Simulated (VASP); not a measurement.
Here is a VASP 6.6.1 calculation.

INCAR

```
  PREC = Accurate
  ENCUT = 600
  EDIFF = 1E-6
  ISMEAR = 0
  SIGMA = 0.1
  LREAL = F
  LASPH = T
  NELM = 200
  ALGO = Normal
  ISIF = 2
  LWAVE = F
  LCHARG = T
  ISPIN = 2
  MAGMOM = 0 0 1
  LORBIT = 11
  LMAXMIX = 4
  GGA = PE
  LELF = T
  LVHAR = T
  NBANDS = 26
  GGA_COMPAT = F
```

The input KPOINTS:

```
Automatic mesh
0
Gamma
  4 4 4
```

POSCAR

```
Y2Os
1.0
    0.0000000000      3.3889445487      3.3889445487
    3.3889445487      0.0000000000      3.3889445487
    3.3889445487      3.3889445487      0.0000000000
Y Os
2 1
Direct
    0.2500000000      0.2500000000      0.2500000000
    0.7500000000      0.7500000000      0.7500000000
    0.0000000000      0.0000000000      0.0000000000
```

Potentials or basis: VASP PAW PBE potentials, release 64 (Y_sv, Os).

Command:

```bash
$ cat potpaw_PBE.64/Y_sv/POTCAR potpaw_PBE.64/Os/POTCAR > POTCAR
$ mpirun -np 1 vasp_std > vasp.out
```

Question: What does it give for the net moment?

Answer: 0.00 μB per cell.

Question: What does it give for the pressure?

Answer: 0.1 GPa.

Question: Predict the band gap on the k mesh.

Answer: Zero (filled and empty bands overlap).

Caveat: the k points lie up to 0.40 Å⁻¹ apart, too coarse for converged energies and pressures of a metal; spin-orbit coupling is left out, which moves the levels of the heavy elements.

Cost: the PBE single point behind this (3 atoms in its input) took 2.2 min of wall time on one MPI rank of Intel Xeon 8481C. The host was shared, so the time is rough.
